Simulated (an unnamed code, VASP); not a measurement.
One calculation of Cs, two programs

```
Cs
1.0
     5.02120    0.07532    0.00000
     0.07532    5.02120    0.00000
     0.00000    0.00000    5.02120
Cs
1
Direct
  0.00000 0.00000 0.00000
```

Change from the starting cell: xy shear strain of +3 %, PAW files.

Alike in both runs: task electric field gradients; functional PBE; k mesh 11 × 11 × 11; occupations fermi-dirac, width 0.05 eV; no spin polarisation.

|  | VASP | unnamed code |
| --- | --- | --- |
| version | VASP 6.6.1 | unnamed code |
| potentials or method | VASP PAW PBE potentials, release 64 (Cs_sv) | PAW with the unnamed code's default frozen-core files, scalar-relativistic |
| plane-wave cutoff (eV) | 520 | 420 |
| valence electrons in the cell | 9 | 9 |

|  | VASP | unnamed code | unnamed code less VASP |
| --- | --- | --- | --- |
| pressure (GPa) | 0.0 | 0.0 | +0.01 |
| size of Vzz on the site where it differs most (V/Å²) | 0.7 | 0.7 | +0.01 |

With one functional, cell and mesh, what is left measures potentials, basis and numerics.

Spin-orbit coupling is off throughout.

How long it took:

- unnamed code: 9.4 s of wall time on 1 thread (processor not recorded), started by `dft run input.yaml --threads 1 --pin off --max-ram 2048MiB --backend cpu --events-out ev --progress --plain --runs-dir out`.

Each run was timed once on a shared host, so it is rough. A time includes anything else that the run computed. The unnamed code was a development build.
